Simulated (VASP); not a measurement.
Write the native input for VASP 6.6.1 that does the following.

* Task: relaxation of cell and atoms
* Functional: r2SCAN
* Potentials or basis: VASP PAW PBE potentials, release 64 (Zr_sv, B)
* Cutoff: 600 eV
* k mesh: 6 × 6 × 4
* Occupations: gaussian, width 0.1 eV
* Spin: no spin polarisation
* Dipole correction: no
* Further INCAR settings: ALGO = Normal; EDIFF = 1e-07; IBRION = 2; EDIFFG = -0.04; NSW = 90; ISIF = 3

Crystal: ZrB2.

```
Zr B
1.0
     3.65933   -2.07514    0.00000
     3.65933    2.07514    0.00000
     0.00000    0.00000    4.04157
Zr B
2 4
Direct
  0.78000 0.22000 0.75000
  0.22000 0.78000 0.25000
  0.89000 0.45000 0.25000
  0.55000 0.11000 0.25000
  0.45000 0.89000 0.75000
  0.11000 0.55000 0.75000
```

One way to write it, as run:

POSCAR

```
ZrB2
1.0
    3.6593290853     -2.0751441759      0.0000000000
    3.6593290853      2.0751441759      0.0000000000
    0.0000000000      0.0000000000      4.0415697796
Zr B
2 4
Direct
    0.7800000000      0.2200000000      0.7500000000
    0.2200000000      0.7800000000      0.2500000000
    0.8900000000      0.4500000000      0.2500000000
    0.5500000000      0.1100000000      0.2500000000
    0.4500000000      0.8900000000      0.7500000000
    0.1100000000      0.5500000000      0.7500000000
```

INCAR.step1

```
ALGO = Normal
EDIFF = 1E-4
ENCUT = 600
GGA = PE
ISMEAR = 0
LASPH = T
LCHARG = F
LREAL = F
LWAVE = T
NELM = 100
PREC = Accurate
SIGMA = 0.1
```

INCAR.step2

```
ALGO = Normal
EDIFF = 1E-7
EDIFFG = -0.04
ENCUT = 600
IBRION = 2
ISIF = 3
ISMEAR = 0
ISTART = 1
LASPH = T
LCHARG = F
LMIXTAU = T
LREAL = F
LWAVE = F
METAGGA = R2SCAN
NELM = 100
NSW = 90
PREC = Accurate
SIGMA = 0.1
```

KPOINTS

```
k-points
0
Gamma
  6 6 4
```

Potentials or basis: VASP PAW PBE potentials, release 64 (Zr_sv, B).

Command:

```console
$ cat potpaw_PBE.64/Zr_sv/POTCAR potpaw_PBE.64/B/POTCAR > POTCAR
$ cp INCAR.step1 INCAR
$ mpirun -np 1 vasp_std > vasp.out
$ cp INCAR.step2 INCAR
$ mpirun -np 1 vasp_std > vasp.out
```

It gave:

- Relaxed volume: 12.25 Å³/atom
- Relaxed cell: a = 5.104 Å, b = 5.104 Å, c = 3.214 Å, α = 90.00°, β = 90.00°, γ = 61.37°
- Space group after relaxing (to 0.05 Å): Fmmm (No. 69)
- Energy gained by relaxing: 1357.5 meV/atom
- Ionic steps: 20
- Pressure after relaxing: -0.1 GPa
- Largest force after relaxing: 0.022 eV/Å
- Band gap on the k mesh: zero (band 18 reaches 9.10 eV, above the bottom of band 19 at 7.29 eV)

Caveat: the k points lie up to 0.49 Å⁻¹ apart in the final cell; the volume moved by over 15 % at a fixed basis, so the end points are rough; the PAW data sets were made with another functional, which shifts forces and pressure a little.

Wall time 29 min on 1 thread of Intel(R) Xeon(R) Platinum 8481C CPU @ 2.70GHz (Sapphire Rapids), with other jobs on the host, peak memory 0.26 GiB.
